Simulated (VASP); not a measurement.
# ZrSi15C15 (a cell with a defect) in VASP: notebook, part 3 of 3

VASP 6.6.1. Earlier steps stand in the parts before.

## 6. Single point, PBE

INCAR reads:

```
ALGO = Normal
EDIFF = 1E-6
ENCUT = 520
GGA = PE
GGA_COMPAT = F
ISIF = 2
ISMEAR = -1
LASPH = T
LCHARG = F
LREAL = Auto
LWAVE = F
NBANDS = 87
NELECT = 130.0
NELM = 120
PREC = Accurate
SIGMA = 0.01
```

KPOINTS reads:

```
k-points
0
Gamma
  1 1 1
```

POSCAR reads:

```
ZrSi15C15
1.0
   -4.3797050000      4.3797050000     -4.3797050000
    4.3797050000      4.3797050000      4.3797050000
    4.3797050000     -4.3797050000     -4.3797050000
Si Zr C
15 1 15
Direct
    0.0044655976     -0.0025194619      0.7293629365
    0.0006423949      0.2660325296      0.5093143260
    0.0053285552      0.4977433412      0.2509199821
    0.0082095712      0.7206536742     -0.0002210195
    0.2614494584     -0.0222771853      0.5052093691
    0.2612864337      0.5068337936      0.0054969456
    0.2604669721      0.7565462742      0.7559963514
    0.5067236264      0.0056009480      0.2471790908
    0.5020872410      0.2514883993      0.0003600699
    0.5190509406      0.5118856179      0.7600521040
    0.5081028288      0.7514975324      0.5003880398
    0.7438338884      0.0219812750     -0.0153637060
    0.7583588392      0.2553517874      0.7467826029
    0.7489295512      0.4958861384      0.4979980387
    0.7505473542      0.7392436249      0.2549680858
    0.2305650723      0.2342626958      0.2654686788
    0.0126711731      0.2550405792      0.7570205071
    0.0095740467      0.5121892913      0.5083421144
    0.0047965559      0.7566266449      0.2535166181
    0.2586654809      0.0025039358      0.7520205128
   -0.0579126905      0.0750300534      0.2323983008
    0.2576743182      0.5172992245      0.2535429898
    0.2615101930      0.7544570924     -0.0009895644
    0.5136097066      0.0053146274      0.5015398297
    0.5228966334      0.2504009973      0.2464489047
    0.5037463710      0.4984732990     -0.0024130621
    0.5107120228      0.7573899384      0.7535819193
    0.7585069086     -0.0096845564      0.2710522741
    0.7512834769      0.2632614525     -0.0085269442
    0.7576752316      0.4997750990      0.7484064566
    0.7534154698      0.7451779287      0.5033587879
```

Potentials or basis: VASP PAW PBE potentials, release 64 (Si, Zr_sv, C).

Started as:

```
> cat potpaw_PBE.64/Si/POTCAR potpaw_PBE.64/Zr_sv/POTCAR potpaw_PBE.64/C/POTCAR > POTCAR
> mpirun -np 1 vasp_gam > vasp.out
```

OUTCAR:

```text
EDIFF = 1E-6
   ENCUT = 520
   GGA = PE
   ISIF = 2
   ISMEAR = -1
   LASPH = T
   LREAL = Auto
   NELECT = 130.0
   NELM = 120
   PREC = Accurate

 ion  position               nearest neighbor table
   1  0.004  0.997  0.729-  31 1.85  20 1.86  17 1.87  15 2.94   5 2.99   2 3.04  11 3.08   7 3.08
                             9 3.09  14 3.11  13 3.12  16 3.34
   2  0.001  0.266  0.509-  18 1.85  17 1.88  21 1.91  28 1.93  16 2.94  13 2.97  14 2.98   1 3.04
                             3 3.04   7 3.04   8 3.06   6 3.08
   3  0.005  0.498  0.251-  22 1.86  29 1.90  18 1.91  19 1.96   4 2.94  12 2.96   5 2.98  16 3.04
                             2 3.04  15 3.07   6 3.11  11 3.11   9 3.12  14 3.12  13 3.12   7 3.13
   4  0.008  0.721  1.000-  30 1.84  23 1.85  19 1.86  13 2.89   6 2.90   3 2.94  10 3.04   7 3.08
                             8 3.10  14 3.12   5 3.13  16 3.19
   5  0.261  0.978  0.505-  20 1.83  19 1.86  24 1.86   7 2.93  11 2.93   3 2.98   1 2.99   9 3.07
                            16 3.09  13 3.09   8 3.13   4 3.13
   6  0.261  0.507  0.005-  22 1.87  26 1.88  17 1.89  23 1.89   4 2.90  15 3.03  11 3.07   9 3.07
                             2 3.08   8 3.09   7 3.09   3 3.11  13 3.12  10 3.12  16 3.30
   7  0.260  0.757  0.756-  23 1.85  18 1.88  20 1.88  27 1.90   5 2.93  12 3.00   2 3.04   8 3.04
                             9 3.07   4 3.08   1 3.08   6 3.09  11 3.12  10 3.12   3 3.13
   8  0.507  0.006  0.247-  25 1.82  23 1.88  28 1.90  24 1.91  14 3.04   7 3.04   9 3.05   2 3.06
                             6 3.09  13 3.09   4 3.10  12 3.10   5 3.13  16 3.14  11 3.14
   9  0.502  0.251  0.000-  25 1.82  20 1.87  26 1.88  29 1.89  12 2.92  15 3.02   8 3.05   7 3.07
                             6 3.07   5 3.07  14 3.08   1 3.09  10 3.10   3 3.12  16 3.33
  10  0.519  0.512  0.760-  30 1.87  26 1.88  27 1.90   4 3.04  14 3.05  15 3.07  13 3.07  16 3.08
                            11 3.09   9 3.10   6 3.12   7 3.12
  11  0.508  0.751  0.500-  22 1.85  31 1.87  27 1.90  24 1.91   5 2.93  12 3.01  15 3.02   6 3.07
                            14 3.08   1 3.08  10 3.09   3 3.11   7 3.12  13 3.12   8 3.14  16 3.21
  12  0.744  0.022  0.985-  21 1.78  29 1.79  27 1.86  28 2.24  13 2.92   9 2.92   3 2.96   7 3.00
                            11 3.01  16 3.04   8 3.10
  13  0.758  0.255  0.747-  30 1.85  29 1.86  24 1.87  17 1.91   4 2.89  12 2.92   2 2.97  14 3.03
                            10 3.07   5 3.09   8 3.09   6 3.12  11 3.12   3 3.12   1 3.12
  14  0.749  0.496  0.498-  25 1.84  31 1.87  30 1.87  18 1.91   2 2.98  15 3.01  13 3.03   8 3.04
                            10 3.05  11 3.08   9 3.08   1 3.11   4 3.12   3 3.12  16 3.22
  15  0.751  0.739  0.255-  28 1.85  31 1.86  26 1.89  19 1.89  21 2.57   1 2.94  14 3.01   9 3.02
                            11 3.02   6 3.03  10 3.07   3 3.07
  16  0.231  0.234  0.265-  21 2.00  22 2.12  25 2.24   2 2.94   3 3.04  12 3.04  10 3.08   5 3.09
                             8 3.14   4 3.19  11 3.21  14 3.22   6 3.30   9 3.33   1 3.34
  17  0.013  0.255  0.757-   1 1.87   2 1.88   6 1.89  13 1.91
  18  0.010  0.512  0.508-   2 1.85   7 1.88   3 1.91  14 1.91
  19  0.005  0.757  0.254-   5 1.86   4 1.86  15 1.89   3 1.96
  20  0.259  0.003  0.752-   5 1.83   1 1.86   9 1.87   7 1.88
  21  0.942  0.075  0.232-  28 1.50  12 1.78   2 1.91  16 2.00  15 2.57
  22  0.258  0.517  0.254-  11 1.85   3 1.86   6 1.87  16 2.12
  23  0.262  0.754  0.999-   7 1.85   4 1.85   8 1.88   6 1.89
  24  0.514  0.005  0.502-   5 1.86  13 1.87  11 1.91   8 1.91
  25  0.523  0.250  0.246-   8 1.82   9 1.82  14 1.84  16 2.24
  26  0.504  0.498  0.998-   9 1.88  10 1.88   6 1.88  15 1.89
  27  0.511  0.757  0.754-  12 1.86  11 1.90  10 1.90   7 1.90
  28  0.759  0.990  0.271-  21 1.50  15 1.85   8 1.90   2 1.93  12 2.24
  29  0.751  0.263  0.991-  12 1.79  13 1.86   9 1.89   3 1.90
  30  0.758  0.500  0.748-   4 1.84  13 1.85  14 1.87  10 1.87
  31  0.753  0.745  0.503-   1 1.85  15 1.86  14 1.87  11 1.87

  LATTYP: Found a body centered cubic cell.
 ALAT       =     8.7594100000

  Lattice vectors:

 A1 = (  -4.3797050000,   4.3797050000,  -4.3797050000)
 A2 = (   4.3797050000,   4.3797050000,   4.3797050000)
 A3 = (   4.3797050000,  -4.3797050000,  -4.3797050000)

[... 151 lines left out ...]
   PREC   = accura    normal or accurate (medium, high low for compatibility)
   ISTART =      0    job   : 0-new  1-cont  2-samecut
   ICHARG =      2    charge: 1-file 2-atom 10-const
   ISPIN  =      1    spin polarized calculation?
   LNONCOLLINEAR =      F non collinear calculations
   LSORBIT =      F    spin-orbit coupling
   LASPH  =      T    aspherical Exc in radial PAW
   ENCUT  =  520.0 eV  38.22 Ry    6.18 a.u.  14.10 14.10 14.10*2*pi/ulx,y,z
   NELM   =    120;   NELMIN=  2; NELMDL= -5     # of ELM steps
   EDIFF  = 0.1E-05   stopping-criterion for ELM
   LREAL  =      T    real-space projection
   EDIFFG = 0.1E-04   stopping-criterion for IOM
   NSW    =      0    number of steps for IOM
   IBRION =     -1    ionic relax: 0-MD 1-quasi-New 2-CG
   NFREE  =      0    steps in history (QN), initial steepest desc. (CG)
   ISIF   =      2    stress and relaxation
   ISYM   =      2    0-nonsym 1-usesym 2-fastsym
   POTIM  = 0.5000    time-step for ionic-motion
   TEBEG  =    0.0;   TEEND  =   0.0 temperature during run
   PSTRESS=    0.0 pullay stress
   NELECT =     130.0000    total number of electrons
   NUPDOWN=      -1.0000    fix difference up-down
   EMIN   =  10.00;   EMAX   =-10.00  energy-range for DOS
   EFERMI =   0.00;   METHOD = LEGACY
   ISMEAR =    -1;   SIGMA  =   0.01  broadening in eV -4-tet -1-fermi 0-gaus
   EFERMI_NEDOS =   21; number of points for ismear=-14 and -15
   IALGO  =     38    algorithm
   IMIX   =      4    mixing-type and parameters
     AMIX     =   0.40;   BMIX     =  1.00
     AMIX_MAG =   1.60;   BMIX_MAG =  1.00
  volume/ion in A,a.u.               =      10.84        73.15
  Fermi-wavevector in a.u.,A,eV,Ry     =   1.192864  2.254187 19.360078  1.422926
  Thomas-Fermi vector in A             =   2.328892
   LORBIT       =      0    0 simple, 1 ext, 2 COOP (PROOUT), +10 PAW based schemes
   GGA     = PE    functional components
   LHFCALC =     F    Hartree Fock is set to
   AEXX    =    0.0000 exact exchange contribution
   IVDW    =     0    specifies the selected vdW correction
   LEPSILON=     F    determine dielectric tensor
   LRPA    =     F    only Hartree local field effects (RPA)
 non-spin polarized calculation
  energy-cutoff  :      520.00
  volume of cell :      336.04
 maximum number of plane-waves:      4475
   NGX = 29   NGY = 29   NGZ = 29

 number of electron     130.0000001 magnetization

 Free energy of the ion-electron system (eV)
  ---------------------------------------------------
  ext. energy  EPLUGINS =         0.00000000
  ---------------------------------------------------
  free energy    TOTEN  =      -243.14242367 eV

  energy without entropy =     -243.14242367  energy(sigma->0) =     -243.14242367

 E-fermi :   8.7396     XC(G=0): -11.2310

 val. band max:        8.4680580482   @ k =   0.0000   0.0000   0.0000
 cond. band min:       9.3181163161   @ k =   0.0000   0.0000   0.0000
 fundamental gap:      0.8500582679
 Fermi energy:         8.7395809863

 k-point     1 :       0.0000    0.0000    0.0000
  band No.  band energies     occupation
      1     -39.8745      2.00000
      2     -18.1203      2.00000
      3     -18.0917      2.00000
      4     -18.0097      2.00000
      5      -7.8392      2.00000
      6      -6.4750      2.00000
[... 69 lines left out ...]
     76      12.6893      0.00000
     77      12.8371      0.00000
 [bands above 77 left out]

------------------------ aborting loop because EDIFF is reached ----------------------------------------

  FORCE on cell =-STRESS in cart. coord.  units (eV):
  Direction    XX          YY          ZZ          XY          YZ          ZX
  --------------------------------------------------------------------------------------
  -------------------------------------------------------------------------------------
  Total      -10.7234679     -8.2399577     -3.7526181      1.0808039      4.4036501      6.4252779
  in kB      -51.1271128    -39.2862882    -17.8916496      5.1530331     20.9956256     30.6342978
  external PRESSURE =     -36.1016835 kB  Pullay stress =       0.0000000 kB

 VOLUME and BASIS-vectors are now :
 -----------------------------------------------------------------------------
  energy-cutoff  :      520.00
  volume of cell :      336.04
      direct lattice vectors                 reciprocal lattice vectors
    -4.379705000  4.379705000 -4.379705000     0.000000000  0.114162940 -0.114162940
     4.379705000  4.379705000  4.379705000     0.114162940  0.114162940  0.000000000
     4.379705000 -4.379705000 -4.379705000     0.114162940  0.000000000 -0.114162940

 POSITION                                       TOTAL-FORCE (eV/Angst)
 -----------------------------------------------------------------------------------
      7.54351      1.19383      1.15472        -0.030194     -0.060572      0.020611
      3.39298     -1.06269     -1.06832        -0.114292     -0.025832     -0.008450
      3.25559      1.10435      1.05768        -0.021674     -0.033795     -0.007160
      7.49903     -1.18653     -1.25844        -0.113242     -0.153761     -0.012243
      5.34973      3.21454      0.92440        -0.005872     -0.067135     -0.051257
      1.09950      3.34006      1.05135        -0.022138      0.009548      0.001248
[... 23 lines left out ...]
      2.14827      2.22946     -4.40733         0.066148      0.048319     -0.040879
      2.16849      4.35883     -2.24064        -0.025611     -0.000224      0.009929
 -----------------------------------------------------------------------------------
    total drift:                                0.008706     -0.008532      0.013145

  FREE ENERGIE OF THE ION-ELECTRON SYSTEM (eV)
  ---------------------------------------------------
  free  energy   TOTEN  =      -243.1424236695 eV

  energy  without entropy=     -243.1424236695  energy(sigma->0) =     -243.14242367
```

It took 70 s on 1 thread of AMD EPYC 7R43 (Zen 3), shared host; peak memory 0.36 GiB.

Results:

- Free energy: -243.1424 eV
- Largest force: 1.044 eV/Å

Forces in eV/Å, atoms in the order of the input:
```
Si  -0.030 -0.061  0.021
Si  -0.114 -0.026 -0.008
Si  -0.022 -0.034 -0.007
Si  -0.113 -0.154 -0.012
Si  -0.006 -0.067 -0.051
Si  -0.022  0.010  0.001
Si  -0.024  0.045  0.063
Si  -0.030 -0.028  0.052
Si   0.028 -0.040  0.026
Si   0.002  0.021  0.019
Si  -0.036  0.058 -0.057
Si  -0.375  0.130  0.417
Si  -0.026  0.059  0.011
Si   0.087  0.071  0.018
Si  -0.061 -0.048 -0.063
Zr  -0.252  0.514 -0.110
C    0.101 -0.003  0.031
C   -0.057 -0.008 -0.012
C   -0.046  0.045  0.057
C   -0.017 -0.031 -0.051
C    0.838 -0.583 -0.219
C    0.010  0.014  0.083
C    0.075 -0.072  0.043
C    0.009  0.042  0.040
C   -0.042  0.100 -0.016
C    0.077  0.069  0.038
C    0.024 -0.075 -0.050
C   -0.093 -0.079 -0.151
C    0.075  0.083 -0.081
C    0.066  0.048 -0.041
C   -0.026  0.000  0.010
```

Levels at points of the mesh, in eV from the Fermi level:
| k point | band 62 | band 63 | band 64 | band 65 | band 66 | band 67 | band 68 | band 69 |
| --- | --- | --- | --- | --- | --- | --- | --- | --- |
| (0.00, 0.00, 0.00) | -1.36 | -1.32 | -0.67 | -0.27 | 0.58 | 0.71 | 1.22 | 1.45 |

Caveat: the k points lie up to 1.01 Å⁻¹ apart; the cell carries a net charge on a neutralising background, which shifts energy and pressure; the cell is charged against a uniform background, so pressure and absolute levels hang on convention.

## 7. The runs side by side

| cell | pressure (GPa) | largest force (eV/Å) |
| --- | --- | --- |
| as given, atomic positions A | 6.0 | 3.31 |
| as given, atomic positions B | 6.6 | 1.05 |
| as given, atomic positions C | 6.4 | 3.71 |

Alike in all rows: task single point; level PBE; potentials or basis VASP PAW PBE potentials, release 64 (Si, Zr_sv, C); no spin polarisation; k mesh 1 × 1 × 1; cutoff (eV) 520; smearing fermi-dirac 0.01 eV.

Caveats: all runs use coarse meshes.

Absolute energies hang on the potentials; compare differences alone.
